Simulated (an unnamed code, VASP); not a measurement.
# Two plane-wave programs on V

```xyz
4
Lattice="4.1521 0.0000 0.0000 -2.0760 3.5958 0.0000 0.0000 0.0000 4.0580" Properties=species:S:1:pos:R:3 pbc="T T T"
V     0.0000    0.0000    1.0145
V     0.0000    0.0000    3.0435
V     0.0000    2.3972    3.0435
V     2.0760    1.1986    1.0145
```

Alike in both runs: task relaxation of cell and atoms; functional PBEsol; k mesh 15 × 15 × 12; occupations gaussian, width 0.1 eV; no spin polarisation.

|  | VASP | unnamed code |
| --- | --- | --- |
| version | VASP 6.6.1 | unnamed code |
| potentials or method | VASP PAW PBE potentials, release 64 (V_sv) | scalar-relativistic, plane waves, PAW |
| plane-wave cutoff (eV) | 600 | 420 |
| valence electrons in the cell | 52 | 52 |

VASP gave:

- gap on the k mesh at the Fermi level, each at its own relaxed structure (eV): none
- relaxed volume (Å³/atom): 15.20
- relaxed length of the cell vector where the two differ most in proportion (Å): 4.139

Problem. What did the unnamed code give for the same quantities?

Solution. gap on the k mesh at the Fermi level, each at its own relaxed structure (eV): none; relaxed volume (Å³/atom): 15.13; relaxed length of the cell vector where the two differ most in proportion (Å): 4.096.

VASP's potentials were made for PBE, not for PBEsol. A gap of «none» marks a metal or a gap that the smearing closes.
